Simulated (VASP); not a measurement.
# CdTe5 (R32) in VASP: a series of runs

CdTe5 is run at these levels: PBE; tasks: single point, relaxation of cell and atoms.

Everything below comes from runs of VASP 6.6.1. Logs are shortened: lines on timing, memory, paths and dates and some standing lists are left out, and cuts for length are marked.

**1. The cell of the first run**

It takes space group R32 (No. 155, trigonal). The conventional cell has a = 7.311 Å, b = 7.311 Å, c = 12.456 Å, α = 90.00°, β = 90.00°, γ = 120.00°. Within 4.3 Å of Cd (site symmetry 32) lie 14 Te at 3.12 to 4.22 Å. Te (site symmetry 2) has 10 Te at 3.06 to 4.17 Å and 2 Cd at 3.12 Å within 4.2 Å. Te (site symmetry 3) has 10 Te at 3.06 to 4.32 Å and 4 Cd at 4.07 to 4.22 Å within 4.4 Å.

The cell was generated, and may not be a known phase.

**2. Single point, PBE**

INCAR reads:

```
SYSTEM = CdTe5
PREC     = Accurate       ! precision mode
ENCUT    = 520            ! plane-wave cutoff, eV
EDIFF    = 1E-6           ! SCF threshold, eV
ISMEAR   = 0              ! smearing method
SIGMA    = 0.1            ! smearing width, eV
LREAL    = .FALSE.        ! projectors in reciprocal space
LASPH    = .TRUE.         ! aspherical terms in the spheres
NELM     = 100            ! most SCF steps
ALGO     = Normal         ! electronic algorithm
ISIF     = 2              ! what is computed and relaxed
LWAVE    = .FALSE.        ! write WAVECAR
LCHARG   = .TRUE.         ! write CHGCAR
GGA      = PE             ! functional
LELF     = .TRUE.         ! ELF
LVHAR    = .TRUE.       
NBANDS   = 30             ! bands
```

KPOINTS reads:

```
regular mesh
0
G
  6 6 6
  0 0 0
```

POSCAR reads:

```
CdTe5
1.0
    3.6554337284      2.1104656471      4.1521021744
   -3.6554337284      2.1104656471      4.1521021744
    0.0000000000     -4.2209312942      4.1521021744
Cd Te
1 5
Direct
    0.5000000000      0.5000000000      0.5000000000
    0.0000000000      0.6331707652      0.3668292348
    0.8267772346      0.8267772346      0.8267772346
    0.6331707652      0.3668292348      0.0000000000
    0.3668292348      0.0000000000      0.6331707652
    0.1732227654      0.1732227654      0.1732227654
```

Potentials or basis: VASP PAW PBE potentials, release 64 (Cd, Te).

The run is started by

```bash
$ cat potpaw_PBE.64/Cd/POTCAR potpaw_PBE.64/Te/POTCAR > POTCAR
$ mpirun -np 1 vasp_std > vasp.out
```

OUTCAR:

```text
SYSTEM = CdTe5
   PREC = Accurate
   ENCUT = 520
   EDIFF = 1E-6
   ISMEAR = 0
   LREAL = .FALSE.
   LASPH = .TRUE.
   NELM = 100
   ISIF = 2
   GGA = PE

 ion  position               nearest neighbor table
   1  0.500  0.500  0.500-   5 3.12   2 3.12   5 3.12   2 3.12   4 3.12   4 3.12
   2  0.000  0.633  0.367-   6 3.06   3 3.06   1 3.12   1 3.12   3 3.44   6 3.44
   3  0.827  0.827  0.827-   5 3.06   2 3.06   4 3.06   4 3.44   2 3.44   5 3.44
   4  0.633  0.367  0.000-   3 3.06   6 3.06   1 3.12   1 3.12   6 3.44   3 3.44
   5  0.367  0.000  0.633-   3 3.06   6 3.06   1 3.12   1 3.12   6 3.44   3 3.44
   6  0.173  0.173  0.173-   2 3.06   5 3.06   4 3.06   4 3.44   5 3.44   2 3.44

  LATTYP: Found a trigonal (rhomboedric) cell.
 ALAT       =     5.9208287813
 COS(alpha) =     0.2376703343

  Lattice vectors:

 A1 = (   3.6554337284,   2.1104656471,   4.1521021744)
 A2 = (  -3.6554337284,   2.1104656471,   4.1521021744)
 A3 = (   0.0000000000,  -4.2209312942,   4.1521021744)

Analysis of symmetry for initial positions (statically):
=====================================================================
 Subroutine PRICEL returns:
 Original cell was already a primitive cell.

 Routine SETGRP: Setting up the symmetry group for a
 trigonal (rhombohedral) supercell.

 Subroutine GETGRP returns: Found  6 space group operations
 (whereof  6 operations were pure point group operations)
 out of a pool of 12 trial point group operations.

The static configuration has the point symmetry D_3 .

Analysis of symmetry for dynamics (positions and initial velocities):
=====================================================================
 Subroutine PRICEL returns:
 Original cell was already a primitive cell.

 Routine SETGRP: Setting up the symmetry group for a
 trigonal (rhombohedral) supercell.

 Subroutine GETGRP returns: Found  6 space group operations
 (whereof  6 operations were pure point group operations)
 out of a pool of 12 trial point group operations.

The dynamic configuration has the point symmetry D_3 .

 Subroutine INISYM returns: Found  6 space group operations
 (whereof  6 operations are pure point group operations),
 and found     1 'primitive' translations

----------------------------------------------------------------------------------------

[... 101 lines left out ...]
   LREAL  =      F    real-space projection
   EDIFFG = 0.1E-04   stopping-criterion for IOM
   NSW    =      0    number of steps for IOM
   IBRION =     -1    ionic relax: 0-MD 1-quasi-New 2-CG
   NFREE  =      0    steps in history (QN), initial steepest desc. (CG)
   ISIF   =      2    stress and relaxation
   ISYM   =      2    0-nonsym 1-usesym 2-fastsym
   POTIM  = 0.5000    time-step for ionic-motion
   TEBEG  =    0.0;   TEEND  =   0.0 temperature during run
   PSTRESS=    0.0 pullay stress
   NELECT =      42.0000    total number of electrons
   NUPDOWN=      -1.0000    fix difference up-down
   EMIN   =  10.00;   EMAX   =-10.00  energy-range for DOS
   EFERMI =   0.00;   METHOD = LEGACY
   ISMEAR =     0;   SIGMA  =   0.10  broadening in eV -4-tet -1-fermi 0-gaus
   EFERMI_NEDOS =   21; number of points for ismear=-14 and -15
   IALGO  =     38    algorithm
   IMIX   =      4    mixing-type and parameters
     AMIX     =   0.40;   BMIX     =  1.00
     AMIX_MAG =   1.60;   BMIX_MAG =  1.00
  volume/ion in A,a.u.               =      32.03       216.16
  Fermi-wavevector in a.u.,A,eV,Ry     =   0.986081  1.863422 13.229693  0.972355
  Thomas-Fermi vector in A             =   2.117435
   LORBIT       =      0    0 simple, 1 ext, 2 COOP (PROOUT), +10 PAW based schemes
   GGA     = PE    functional components
   LHFCALC =     F    Hartree Fock is set to
   AEXX    =    0.0000 exact exchange contribution
   IVDW    =     0    specifies the selected vdW correction
   LEPSILON=     F    determine dielectric tensor
   LRPA    =     F    only Hartree local field effects (RPA)
 non-spin polarized calculation
 Gauss-broadening in eV      SIGMA  =   0.10
  energy-cutoff  :      520.00
  volume of cell :      192.19
 maximum number of plane-waves:      5223
 NGX is ok and might be reduce to    48
   NGX = 21   NGY = 21   NGZ = 21

 number of electron      42.0000008 magnetization

 Free energy of the ion-electron system (eV)
  ---------------------------------------------------
  ext. energy  EPLUGINS =         0.00000000
  ---------------------------------------------------
  free energy    TOTEN  =       -16.06122430 eV

  energy without entropy =      -16.05072553  energy(sigma->0) =      -16.05597492

 E-fermi :   5.4103     XC(G=0):  -9.3070

 val. band max:        5.3544209965   @ k =   0.5000   0.5000   0.0000
 cond. band min:       5.4138129702   @ k =   0.5000   0.5000   0.5000
 fundamental gap:      0.0593919737
 Fermi energy:         5.4102584659

 k-point     1 :       0.0000    0.0000    0.0000
  band No.  band energies     occupation
      1      -7.7245      2.00000
      2      -5.5975      2.00000
      3      -5.4253      2.00000
      4      -5.4253      2.00000
      5      -3.7324      2.00000
      6      -3.0400      2.00000
[... 781 lines left out ...]
     29      10.2890      0.00000
     30      10.6779      0.00000

 [... further k-points ...]

------------------------ aborting loop because EDIFF is reached ----------------------------------------

  FORCE on cell =-STRESS in cart. coord.  units (eV):
  Direction    XX          YY          ZZ          XY          YZ          ZX
  --------------------------------------------------------------------------------------
  -------------------------------------------------------------------------------------
  Total        0.0029762      0.0029762      0.0259870      0.0000000      0.0000000      0.0000000
  in kB        0.0248109      0.0248109      0.2166361      0.0000000      0.0000000      0.0000000
  external PRESSURE =       0.0887526 kB  Pullay stress =       0.0000000 kB

 VOLUME and BASIS-vectors are now :
 -----------------------------------------------------------------------------
  energy-cutoff  :      520.00
  volume of cell :      192.19
      direct lattice vectors                 reciprocal lattice vectors
     3.655433728  2.110465647  4.152102174     0.136782674  0.078971514  0.080280619
    -3.655433728  2.110465647  4.152102174    -0.136782674  0.078971514  0.080280619
     0.000000000 -4.220931294  4.152102174     0.000000000 -0.157943027  0.080280619

 POSITION                                       TOTAL-FORCE (eV/Angst)
 -----------------------------------------------------------------------------------
      0.00000      0.00000      6.22815        -0.000000      0.000000      0.000000
     -2.31451     -0.21208      4.15210        -0.003003      0.005201      0.000000
      0.00000      0.00000     10.29859        -0.000000      0.000000      0.002552
      0.97359      2.11047      4.15210         0.006005      0.000000      0.000000
      1.34092     -1.89839      4.15210        -0.003003     -0.005201      0.000000
      0.00000      0.00000      2.15772        -0.000000      0.000000     -0.002552
 -----------------------------------------------------------------------------------
    total drift:                                0.000000      0.000000     -0.000000

  FREE ENERGIE OF THE ION-ELECTRON SYSTEM (eV)
  ---------------------------------------------------
  free  energy   TOTEN  =       -16.0612243025 eV

  energy  without entropy=      -16.0507255330  energy(sigma->0) =      -16.05597492
```

OSZICAR:

```text
N       E                     dE             d eps       ncg     rms          rms(c)
DAV:   1     0.221795621290E+03    0.22180E+03   -0.16717E+04  1920   0.117E+03
DAV:   2    -0.698846090231E+00   -0.22249E+03   -0.21575E+03  2346   0.224E+02
DAV:   3    -0.159283002431E+02   -0.15229E+02   -0.14964E+02  2262   0.583E+01
DAV:   4    -0.162271002881E+02   -0.29880E+00   -0.29858E+00  2376   0.820E+00
DAV:   5    -0.162320159337E+02   -0.49156E-02   -0.49155E-02  2332   0.112E+00    0.142E+01
DAV:   6    -0.160722276614E+02    0.15979E+00   -0.36722E-01  2162   0.471E+00    0.920E+00
DAV:   7    -0.160638647808E+02    0.83629E-02   -0.14855E-01  2232   0.202E+00    0.839E-01
DAV:   8    -0.160611987751E+02    0.26660E-02   -0.23856E-02  2094   0.130E+00    0.462E-01
DAV:   9    -0.160611902685E+02    0.85065E-05   -0.22268E-03  2268   0.267E-01    0.128E-01
DAV:  10    -0.160612223310E+02   -0.32062E-04   -0.11104E-04  2150   0.702E-02    0.638E-02
DAV:  11    -0.160612262936E+02   -0.39626E-05   -0.10722E-05  2202   0.188E-02    0.274E-02
DAV:  12    -0.160612243858E+02    0.19079E-05   -0.55977E-06  2154   0.158E-02    0.513E-03
DAV:  13    -0.160612243025E+02    0.83277E-07   -0.23613E-07  1152   0.295E-03
   1 F= -.16061224E+02 E0= -.16055975E+02  d E =-.104988E-01
```

stdout:

```text
POSCAR found type information on POSCAR CdTe
 POSCAR found :  2 types and       6 ions
 scaLAPACK will be used
 LDA part: xc-table for (Slater+PW92), standard interpolation
 POSCAR, INCAR and KPOINTS ok, starting setup
 FFT: planning ... GRIDC
 FFT: planning ... GRID_SOFT
 FFT: planning ... GRID
 WAVECAR not read
 entering main loop
```

Run time: 4.2 min. Hardware: 1 thread of Intel Xeon 8259CL, shared host; peak memory 0.41 GiB.

What came out:

```yaml
Free_energy: -16.0612 eV
Pressure: 0.0 GPa
Largest_force: 0.006 eV/Å
Band_gap_on_the_k_mesh: zero (bands 21 and 22 overlap by 0.84 eV)
```

Forces in eV/Å, atoms in the order of the input:
```
Cd   0.000  0.000  0.000
Te  -0.003  0.005  0.000
Te   0.000  0.000  0.003
Te   0.006  0.000  0.000
Te  -0.003 -0.005  0.000
Te   0.000  0.000 -0.003
```

Levels at points of the mesh, in eV from the Fermi level:
| k point | band 17 | band 18 | band 19 | band 20 | band 21 | band 22 | band 23 | band 24 | band 25 | band 26 |
| --- | --- | --- | --- | --- | --- | --- | --- | --- | --- | --- |
| (0.00, 0.00, 0.00) | -2.56 | -1.75 | -1.75 | -1.51 | -0.67 | -0.67 | 1.60 | 1.60 | 2.42 | 3.19 |
| (0.50, 0.00, 0.00) | -2.20 | -1.36 | -1.05 | -0.61 | -0.51 | 0.23 | 1.06 | 1.21 | 1.57 | 1.86 |
| (0.50, 0.50, 0.00) | -2.42 | -1.89 | -1.05 | -0.56 | -0.06 | 0.19 | 0.88 | 1.67 | 1.96 | 2.44 |
| (0.50, 0.50, 0.50) | -1.79 | -0.53 | -0.47 | -0.47 | 0.00 | 0.00 | 0.94 | 1.10 | 1.10 | 3.79 |

Caveat: spin-orbit coupling is left out, which moves the levels of the heavy elements.

**3. Relaxation of cell and atoms, PBE**

This run uses another cell than the first one, of 31.25 Å³/atom.

INCAR reads:

```
PREC = Accurate ; ENCUT = 600
EDIFF = 1E-7 ; ISMEAR = 0
SIGMA = 0.1 ; LREAL = False
LASPH = True ; NELM = 60
ALGO = Normal ; ISIF = 3
LWAVE = False ; LCHARG = False
GGA = PE ; IBRION = 2
NSW = 100 ; EDIFFG = -0.01
```

KPOINTS reads:

```
Automatic mesh
0
Gamma
  6 6 6
```

POSCAR reads:

```
CdTe5
1.0
    3.6018103722      2.0795061879      4.1723916114
   -3.6018103722      2.0795061879      4.1723916114
    0.0000000000     -4.1590123759      4.1723916114
Cd Te
1 5
Direct
    0.5000000000      0.5000000000      0.5000000000
    0.0000000000      0.6398969939      0.3601030061
    0.8289927347      0.8289927347      0.8289927347
    0.6398969939      0.3601030061      0.0000000000
    0.3601030061      0.0000000000      0.6398969939
    0.1710072653      0.1710072653      0.1710072653
```

Potentials or basis: VASP PAW PBE potentials, release 64 (Cd, Te).

The run is started by

```bash
$ cat potpaw_PBE.64/Cd/POTCAR potpaw_PBE.64/Te/POTCAR > POTCAR
$ mpirun -np 1 vasp_std > vasp.out
```

It took 33 min on 1 thread of Intel Xeon 8259CL, shared host; peak memory 0.45 GiB.

It converged, with:

```
Free energy                           : -16.0604 eV
Relaxed volume                        : 31.96 Å³/atom
Relaxed cell                          : a = 5.921 Å, b = 5.921 Å, c = 5.921 Å, α = 76.06°, β = 76.06°, γ = 76.06°
Space group after relaxing (to 0.1 Å) : R32 (No. 155)
Energy gained by relaxing             : 1.8 meV/atom
Ionic steps                           : 14
Pressure after relaxing               : 0.0 GPa
Largest force after relaxing          : 0.004 eV/Å
Band gap on the k mesh                : zero (bands 21 and 22 overlap by 0.83 eV)
```

Forces on the atoms (eV/Å):
```
Cd   0.000  0.000  0.000
Te   0.001 -0.002  0.000
Te   0.000  0.000  0.004
Te  -0.002  0.000  0.000
Te   0.001  0.002  0.000
Te   0.000  0.000 -0.004
```

The path:
| step | energy change (eV) | largest force (eV/Å) | pressure (GPa) | volume (Å³) |
| --- | --- | --- | --- | --- |
| 1 | 0.0000 | 0.0452 | 0.51 | 187.51 |
| 2 | -0.0043 | 0.0922 | -0.10 | 190.20 |
| 3 | -0.0043 | 0.0901 | -0.07 | 190.07 |
| 4 | -0.0063 | 0.0746 | -0.05 | 190.35 |
| 5 | -0.0081 | 0.0469 | 0.03 | 191.12 |
| 6 | -0.0082 | 0.0455 | 0.01 | 190.99 |
| 7 | -0.0090 | 0.0383 | 0.00 | 191.22 |
| 8 | -0.0102 | 0.0163 | -0.02 | 191.91 |
| 9 | -0.0102 | 0.0152 | -0.02 | 191.94 |
| 10 | -0.0103 | 0.0211 | 0.05 | 191.65 |
| 11 | -0.0103 | 0.0221 | 0.06 | 191.61 |
| 12 | -0.0104 | 0.0203 | 0.05 | 191.62 |
| 13 | -0.0105 | 0.0148 | 0.04 | 191.67 |
| 14 | -0.0107 | 0.0037 | 0.01 | 191.77 |

Final structure:
```
Cd Te
1.0
     3.64748    2.10588    4.16106
    -3.64748    2.10588    4.16106
     0.00000   -4.21175    4.16106
Cd Te
1 5
Direct
  0.50000 0.50000 0.50000
  0.00000 0.63497 0.36503
  0.82659 0.82659 0.82659
  0.63497 0.36503 0.00000
  0.36503 0.00000 0.63497
  0.17341 0.17341 0.17341
```

Levels at points of the mesh, in eV from the Fermi level:
```csv
k point,band 17,band 18,band 19,band 20,band 21,band 22,band 23,band 24,band 25
"(0.00, 0.00, 0.00)",-2.59,-1.75,-1.75,-1.52,-0.67,-0.67,1.60,1.60,2.46
"(0.50, 0.00, 0.00)",-2.20,-1.35,-1.07,-0.61,-0.52,0.24,1.03,1.21,1.58
"(0.50, 0.50, 0.00)",-2.41,-1.90,-1.08,-0.57,-0.07,0.18,0.84,1.66,1.96
"(0.50, 0.50, 0.50)",-1.81,-0.52,-0.47,-0.47,0.01,0.01,0.91,1.06,1.06
```

Caveat: spin-orbit coupling is left out, which moves the levels of the heavy elements.

The gap in the log of VASP goes by the Fermi energy; the results here count the filled bands.